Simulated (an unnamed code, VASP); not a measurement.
**BiB2Sb in VASP and in the unnamed code**

The input INCAR:

```
SYSTEM = BiB2Sb
  ALGO = Normal
  EDIFF = 1E-7
  ENCUT = 520
  GGA = PE
  ISIF = 2
  ISMEAR = 0
  LASPH = .TRUE.
  LCHARG = .FALSE.
  LREAL = .FALSE.
  LWAVE = .FALSE.
  NBANDS = 21
  NELM = 100
  PREC = Accurate
  SIGMA = 0.01
```

KPOINTS

```
k-points
0
G
  6 6 4
  0 0 0
```

The input POSCAR:

```
BiB2Sb
1.0
    3.8506500712      0.0000000000      0.0000000000
    0.0000000000      3.8506500712      0.0000000000
    0.0000000000      0.0000000000      5.4437762341
Sb B Bi
1 2 1
Direct
    0.0000000000      0.0000000000      0.0000000000
    0.0000000000      0.5000000000      0.7619823684
    0.5000000000      0.0000000000      0.2380176316
    0.5000000000      0.5000000000      0.5000000000
```

Input for the unnamed code:

```yaml
crystal:
  lattice:
    - [3.8506500712, 0.0, 0.0]
    - [0.0, 3.8506500712, 0.0]
    - [0.0, 0.0, 5.4437762341]
  atoms:
    - { symbol: Sb, position: [0.0, 0.0, 0.0] }
    - { symbol: B, position: [0.0, 0.5, 0.7619823684] }
    - { symbol: Bi, position: [0.5, 0.5, 0.5] }
    - { symbol: B, position: [0.5, 0.0, 0.2380176316] }
kpoints:
  mp_grid: { grid: [6, 6, 4] }
hamiltonian:
  xc: pbe
scf:
  occupations: { method: fixed }
  n_extra_bands: 5
output:
  forces: true
  stress: true
  eigenvalues: true
```

Alike in both runs: task single point; functional PBE; k mesh 6 × 6 × 4; no spin polarisation.

|  | VASP | unnamed code |
| --- | --- | --- |
| version | VASP 6.6.1 | unnamed code |
| potentials or method | VASP PAW PBE potentials, release 64 (Sb, B, Bi_d) | plane waves, PAW |
| plane-wave cutoff (eV) | 520 | 420 |
| occupations | gaussian, width 0.01 eV | fixed |
| valence electrons in the cell | 26 | 36 |

```tsv
	VASP	unnamed code	unnamed code less VASP
gap on the k mesh at the Fermi level (eV)	0.51	0.52	+0.009
pressure (GPa)	-2.2	-2.4	-0.14
rms of the force components (eV/Å)	0.014	0.001	-0.0129
```

VASP's potentials hold 26 valence electrons a cell and the unnamed code's 36, so a difference there can come from the potentials and not from the codes.

Neither program's run includes spin-orbit coupling.

Run times:

|  | VASP | unnamed code |
| --- | --- | --- |
| wall time | not given | 2.9 s |
| run on | 1 core | 2 threads |
| processor | AMD EPYC 7R13 (Zen 3) | Arm Neoverse V1 |
| launch command | `mpirun -np 1 vasp_std > vasp.out` | `dft run input.yaml --threads 2 --pin off --max-ram 2764MiB --backend cpu --events-out ev --progress --plain --runs-dir out` |

Each run was timed once on a shared host, so it is rough. A run may also have computed things that aren't shown. The unnamed code was a development build. These times show the scale of the cost.
